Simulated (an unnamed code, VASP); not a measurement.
## WSe2 in VASP and in the unnamed code

```
W Se
1.0
     3.28128    0.00000    0.00000
    -1.64064    2.84167    0.00000
     0.00000    0.00000   31.23778
W Se
1 2
Cartesian
  0.0000 1.8944 9.0000
  1.6406 0.9472 10.6727
  1.6406 0.9472 7.3273
```

Change from the starting cell: hydrostatic strain -1.0%.

Alike in both runs: task single point; functional HSE06; k mesh 6 × 6 × 1; no spin polarisation.

```csv
,VASP,unnamed code
version,VASP 6.6.1,unnamed code
potentials or method,"VASP PAW PBE potentials, release 64 (W_sv, Se)","plane waves, PAW"
plane-wave cutoff (eV),520,420
occupations,"gaussian, width 0.01 eV",fixed
valence electrons in the cell,26,46
```

VASP gave:

| Item | Value |
| --- | --- |
| gap on the k mesh at the Fermi level (eV) | 2.13 |
| rms of the force components (eV/Å) | 0.101 |

Q: What did the unnamed code give for the same quantities?

A: gap on the k mesh at the Fermi level (eV): 2.14; rms of the force components (eV/Å): 0.086.

Atom by atom the forces differ by 0.015 eV/Å (rms over components). VASP's potentials hold 26 valence electrons a cell and the unnamed code's 46, so a difference there can come from the potentials and not from the codes. The unnamed code's warnings: stress exchange threshold loose, stress scf threshold loose.

Neither program's run includes spin-orbit coupling.

Time and hardware:

|  | VASP | unnamed code |
| --- | --- | --- |
| wall time | not given | 94 s |
| run on | 1 core | 2 threads |
| processor | Intel Xeon Platinum 8259CL (Skylake/Cascade Lake) | AMD EPYC 7R13 (Zen 3) |
| GPUs | none | 1 NVIDIA H100 GPU |
| launch command | `mpirun -np 1 vasp_std > vasp.out` | not recorded |

Each run was timed once on a host shared with other jobs, which can slow it. A run may also have computed things that aren't shown. The unnamed code was a development build.
